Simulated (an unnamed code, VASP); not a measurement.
## Two plane-wave programs on WSO

```xyz
3
Lattice="2.9921 0.0075 0.0000 -1.4896 2.5875 0.0000 0.0000 0.0000 30.2124" Properties=species:S:1:pos:R:3 pbc="T T T"
W     0.0035    1.7275    9.1565
O     1.4989    0.8675   10.3105
S     1.4982    0.8675    7.5331
```

Change from the starting cell: shear_xy strain +0.5%.

Alike in both runs: task single point; functional HSE06; k mesh 6 × 6 × 1; no spin polarisation.

```csv
,VASP,unnamed code
version,VASP 6.6.1,unnamed code
potentials or method,"VASP PAW PBE potentials, release 64 (W_sv, O, S)","plane waves, PAW"
plane-wave cutoff (eV),520,420
occupations,"gaussian, width 0.01 eV",fixed
valence electrons in the cell,26,26
```

VASP gave:

| Quantity | Value |
| --- | --- |
| gap on the k mesh at the Fermi level (eV) | 2.13 |
| rms of the force components (eV/Å) | 0.119 |

What did the unnamed code give for the same quantities?

gap on the k mesh at the Fermi level (eV): 2.14; rms of the force components (eV/Å): 0.139.

Atom by atom the forces differ by 0.090 eV/Å (rms over components). The unnamed code's warnings: stress exchange threshold loose, stress scf threshold loose.

Spin-orbit coupling is off throughout.

Cost of the runs:

|  | VASP | unnamed code |
| --- | --- | --- |
| wall time | not given | 178 s |
| run on | 2 cores (one MPI rank each) | 4 threads |
| processor | AMD EPYC 7R13 (Zen 3) | Arm Neoverse V1 |
| launch command | `mpirun -np 2 vasp_std > vasp.out` | `dft run input.yaml --threads 4 --pin off --max-ram 5529MiB --backend cpu --events-out ev --progress --plain --runs-dir out` |

Each time is that of a single run on a host shared with other jobs, which can slow it. A time includes anything else that the run computed. The unnamed code was a development build. These times show the scale of the cost.
